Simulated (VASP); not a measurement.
# Y7Ga16 (a cell with a defect) in VASP: notebook, part 2 of 2

VASP 6.6.1. The steps go on from the part before.

## (3) Single point, LDA

INCAR reads:

```
SYSTEM = Y7Ga16
PREC     = Accurate       ! precision mode
ENCUT    = 520            ! plane-wave cutoff, eV
EDIFF    = 1E-6           ! SCF threshold, eV
ISMEAR   = -1             ! smearing method
SIGMA    = 0.1            ! smearing width, eV
LREAL    = Auto         
LASPH    = .TRUE.         ! aspherical terms in the spheres
NELM     = 100            ! most SCF steps
ALGO     = Normal         ! electronic algorithm
ISIF     = 2              ! what is computed and relaxed
LWAVE    = .FALSE.        ! write WAVECAR
LCHARG   = .TRUE.         ! write CHGCAR
LELF     = .TRUE.         ! ELF
LVHAR    = .TRUE.       
NBANDS   = 160            ! bands
```

KPOINTS reads:

```
Automatic mesh
0
G
  2 2 2
  0 0 0
```

POSCAR reads:

```
Y7Ga16
1.0
    8.3400355600      0.0000000000      0.0000000000
   -4.1700177800      7.2226843800      0.0000000000
    0.0000000000      0.0000000000      8.1303974800
Ga Y
16 7
Direct
    0.1665607206      0.3325907479      0.2577866587
    0.3334844323      0.1658628478      0.2566381293
    0.1666547478      0.3326152541      0.7425432785
    0.3335212139      0.1658472026      0.7445177207
    0.1670610814      0.8328703960      0.2447929520
    0.3334919282      0.6664378155      0.2584884694
    0.1670143014      0.8328101691      0.7563450637
    0.3335658138      0.6663558515      0.7432354955
    0.6670648425      0.3326349143      0.2570400777
    0.8335875150      0.1661349073      0.2460538990
    0.6671540649      0.3326109620      0.7427896379
    0.8337075993      0.1662369469      0.7564588343
    0.6670967363      0.8330040029      0.2553046152
    0.8342163560      0.6664736747      0.2590710977
    0.6672122327      0.8332702474      0.7439689160
    0.8340614319      0.6664252163      0.7428790554
    0.0004646626     -0.0002634754      0.0003215095
    0.0003544030     -0.0004604936      0.5003329800
    0.0003190934      0.4994665155      0.0002308620
    0.0002770037      0.4995192660      0.5002240063
    0.5003850494     -0.0005018910      0.0003006003
    0.5003021083     -0.0005023063      0.5003446646
    0.5003875719      0.4995441875      0.5003296592
```

Potentials or basis: VASP PAW LDA potentials, release 64 (Ga_d, Y_sv).

Started as:

```sh
cat potpaw_LDA.64/Ga_d/POTCAR potpaw_LDA.64/Y_sv/POTCAR > POTCAR
mpirun -np 1 vasp_std > vasp.out
```

OUTCAR:

```text
SYSTEM = Y7Ga16
   PREC = Accurate
   ENCUT = 520
   EDIFF = 1E-6
   ISMEAR = -1
   LREAL = Auto
   LASPH = .TRUE.
   NELM = 100
   ISIF = 2

 ion  position               nearest neighbor table
   1  0.167  0.333  0.258-  10 2.41   2 2.41   6 2.41  18 3.11  20 3.11  23 3.11  17 3.19  19 3.19

   2  0.333  0.166  0.257-   5 2.41   9 2.41   1 2.41  18 3.12  22 3.12  23 3.12  17 3.18  21 3.18

   3  0.167  0.333  0.743-  12 2.41   4 2.41   8 2.41  18 3.11  20 3.11  23 3.11  17 3.19  19 3.19
[... 27 lines left out ...]
  17  0.000  1.000  0.000-  12 3.12   7 3.12   5 3.12  10 3.13  13 3.18   4 3.18   2 3.18  15 3.18
                             1 3.19   3 3.19  16 3.19  14 3.20  18 4.07  18 4.07  19 4.17  21 4.17
  18  0.000  1.000  0.500-  14 3.10   3 3.11   1 3.11  16 3.11  15 3.12   2 3.12   4 3.12  13 3.12
                            10 3.17   5 3.18   7 3.18  12 3.18  17 4.07  17 4.07  22 4.17  23 4.17
  19  0.000  0.499  0.000-  12 3.12   7 3.12   5 3.12  10 3.13   9 3.19   8 3.19  16 3.19  11 3.19
                             1 3.19   3 3.19   6 3.19  14 3.20  20 4.07  20 4.07  17 4.17  21 4.17
  20  0.000  0.500  0.500-  14 3.10   6 3.11   3 3.11   1 3.11  11 3.11  16 3.11   8 3.11   9 3.11
                            10 3.17   5 3.18   7 3.18  12 3.18  19 4.07  19 4.07  23 4.17  18 4.17
  21  0.500  0.999  0.000-  12 3.12   7 3.12   5 3.12  10 3.13  13 3.18   4 3.18  15 3.18   2 3.18
                             9 3.19   8 3.19  11 3.19   6 3.19  22 4.06  22 4.07  19 4.17  17 4.17
  22  0.500  0.999  0.500-   6 3.11  11 3.11   8 3.11   9 3.11  15 3.12   2 3.12   4 3.12  13 3.12
                            10 3.17   5 3.18   7 3.18  12 3.18  21 4.06  21 4.07  18 4.17  23 4.17
  23  0.500  0.500  0.500-  14 3.11   6 3.11   3 3.11  11 3.11  16 3.11   1 3.11   8 3.12   9 3.12
                            15 3.12   2 3.12   4 3.12  13 3.13  20 4.17  18 4.17  22 4.17  22 4.17

  LATTYP: Found a hexagonal cell.
 ALAT       =     8.3400355600
 C/A-ratio  =     0.9748636467

  Lattice vectors:

 A1 = (   8.3400355600,   0.0000000000,   0.0000000000)
 A2 = (  -4.1700177800,   7.2226843800,   0.0000000000)
 A3 = (   0.0000000000,   0.0000000000,   8.1303974800)

Analysis of symmetry for initial positions (statically):
=====================================================================
 Subroutine PRICEL returns:
 Original cell was already a primitive cell.

 Routine SETGRP: Setting up the symmetry group for a
 hexagonal supercell.
[... 175 lines left out ...]
 non-spin polarized calculation
  energy-cutoff  :      520.00
  volume of cell :      489.75
 maximum number of plane-waves:     13218
 NGX is ok and might be reduce to    64
   NGX = 31   NGY = 31   NGZ = 31

 number of electron     284.9999962 magnetization

 Free energy of the ion-electron system (eV)
  ---------------------------------------------------
  ext. energy  EPLUGINS =         0.00000000
  ---------------------------------------------------
  free energy    TOTEN  =      -119.23879030 eV

  energy without entropy =     -118.80480334  energy(sigma->0) =     -119.02179682

 E-fermi :   4.4021     XC(G=0): -10.8393

 val. band max:        4.3215971947   @ k =   0.5000   0.5000   0.0000
 cond. band min:       4.4932547106   @ k =   0.5000   0.0000   0.0000
 fundamental gap:      0.1716575159
 Fermi energy:         4.4020699611

 k-point     1 :       0.0000    0.0000    0.0000
  band No.  band energies     occupation
      1     -37.9254      2.00000
      2     -37.9156      2.00000
      3     -37.9116      2.00000
      4     -37.9008      2.00000
      5     -37.7949      2.00000
      6     -37.7908      2.00000
[... 1245 lines left out ...]
    153       6.6593      0.00000
    154       6.7420      0.00000
 [bands above 154 left out]

------------------------ aborting loop because EDIFF is reached ----------------------------------------

  FORCE on cell =-STRESS in cart. coord.  units (eV):
  Direction    XX          YY          ZZ          XY          YZ          ZX
  --------------------------------------------------------------------------------------
  -------------------------------------------------------------------------------------
  Total       -7.0790370     -7.0474664    -13.9018444     -0.0012511     -0.0018775     -0.0024405
  in kB      -23.1582877    -23.0550081    -45.4783487     -0.0040928     -0.0061419     -0.0079840
  external PRESSURE =     -30.5638815 kB  Pullay stress =       0.0000000 kB

 VOLUME and BASIS-vectors are now :
 -----------------------------------------------------------------------------
  energy-cutoff  :      520.00
  volume of cell :      489.75
      direct lattice vectors                 reciprocal lattice vectors
     8.340035560  0.000000000  0.000000000     0.119903565  0.069226339  0.000000000
    -4.170017780  7.222684380  0.000000000     0.000000000  0.138452679  0.000000000
     0.000000000  0.000000000  8.130397480     0.000000000  0.000000000  0.122995217

 POSITION                                       TOTAL-FORCE (eV/Angst)
 -----------------------------------------------------------------------------------
      0.00221      2.40220      2.09591        -0.009054     -0.001089     -0.019703
      2.08962      1.19798      2.08657         0.000717     -0.009194     -0.012109
      0.00289      2.40238      6.03717        -0.012035     -0.004071      0.017383
      2.08999      1.19786      6.05323         0.000990     -0.009609      0.011262
     -2.07979      6.01556      1.99026        -0.002052      0.001607     -0.018137
      0.00228      4.81347      2.10161        -0.008561      0.001873     -0.017847
[... 15 lines left out ...]
      0.00461      7.21906      4.06800         0.001886      0.001526      0.000811
      2.09014      3.60805      4.06788        -0.000298     -0.001525      0.000197
 -----------------------------------------------------------------------------------
    total drift:                                0.008782     -0.008067     -0.003345

  FREE ENERGIE OF THE ION-ELECTRON SYSTEM (eV)
  ---------------------------------------------------
  free  energy   TOTEN  =      -119.2387902952 eV

  energy  without entropy=     -118.8048033359  energy(sigma->0) =     -119.02179682
```

stdout:

```text
POSCAR found type information on POSCAR GaY
 POSCAR found :  2 types and      23 ions
 scaLAPACK will be used
 LDA part: xc-table for (Slater(with rela. corr.)+CA(PZ))
 , standard interpolation
 POSCAR, INCAR and KPOINTS ok, starting setup
 FFT: planning ... GRIDC
 FFT: planning ... GRID_SOFT
 FFT: planning ... GRID
 WAVECAR not read
 entering main loop
```

Run time: 24 min. Hardware: 1 thread of Intel Xeon Platinum 8259CL at 2.50GHz (Skylake/Cascade Lake), shared host; peak memory 0.65 GiB.

Results:

```yaml
Free_energy: -119.2388 eV
Pressure: -3.1 GPa
Largest_force: 0.022 eV/Å
```

Forces on the atoms (eV/Å):
```
Ga  -0.009 -0.001 -0.020
Ga   0.001 -0.009 -0.012
Ga  -0.012 -0.004  0.017
Ga   0.001 -0.010  0.011
Ga  -0.002  0.002 -0.018
Ga  -0.009  0.002 -0.018
Ga   0.000  0.001  0.017
Ga  -0.011  0.005  0.014
Ga   0.010 -0.002 -0.018
Ga  -0.001 -0.001 -0.019
Ga   0.010 -0.003  0.017
Ga   0.000  0.000  0.016
Ga   0.000  0.010 -0.015
Ga   0.008  0.004 -0.020
Ga   0.001  0.010  0.015
Ga   0.007  0.003  0.015
Y   -0.001 -0.005  0.002
Y    0.000 -0.001  0.001
Y    0.001 -0.001  0.005
Y    0.004 -0.002  0.004
Y    0.001  0.001  0.003
Y    0.002  0.002  0.001
Y    0.000 -0.002  0.000
```

Caveat: the k points lie up to 0.43 Å⁻¹ apart.
